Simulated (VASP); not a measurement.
A run of VASP 6.6.1:

The input INCAR:

```
SYSTEM = HfC
PREC     = Accurate       ! precision mode
ENCUT    = 520            ! plane-wave cutoff, eV
EDIFF    = 1E-6           ! SCF threshold, eV
ISMEAR   = 0              ! smearing method
SIGMA    = 0.05           ! smearing width, eV
LREAL    = .False.        ! projectors in reciprocal space
LASPH    = .True.         ! aspherical terms in the spheres
NELM     = 80             ! most SCF steps
ALGO     = Normal         ! electronic algorithm
ISIF     = 2              ! what is computed and relaxed
LWAVE    = .False.        ! write WAVECAR
LCHARG   = .False.        ! write CHGCAR
GGA      = PE             ! functional
NBANDS   = 14             ! bands
```

The input KPOINTS:

```
regular mesh
0
Gamma
  12 12 12
  0 0 0
```

The input POSCAR:

```
HfC
1.0
    0.0330855966      2.5644724078      2.5174183511
    2.5241145809     -0.0006609961      2.5511649437
    2.5041366666      2.5782410862      0.0193169183
Hf C
1 1
Direct
    0.0239332746      0.0294819279      0.0309627338
    0.2260667254      0.2205180721      0.2190372662
```

Potentials or basis: VASP PAW PBE potentials, release 64 (Hf_pv, C).

The run is started by

```console
$ cat potpaw_PBE.64/Hf_pv/POTCAR potpaw_PBE.64/C/POTCAR > POTCAR
$ mpirun -np 1 vasp_std > vasp.out
```

Hardware: 1 thread of Intel(R) Xeon(R) 6975P-C (Granite Rapids) (shared host).

Question: Estimate the wall time of this run.

Answer: Wall time 2.7 min on 1 thread of Intel(R) Xeon(R) 6975P-C (Granite Rapids), on a shared host, peak memory 0.5 GiB. Counts: scf iterations 13, k points 868.
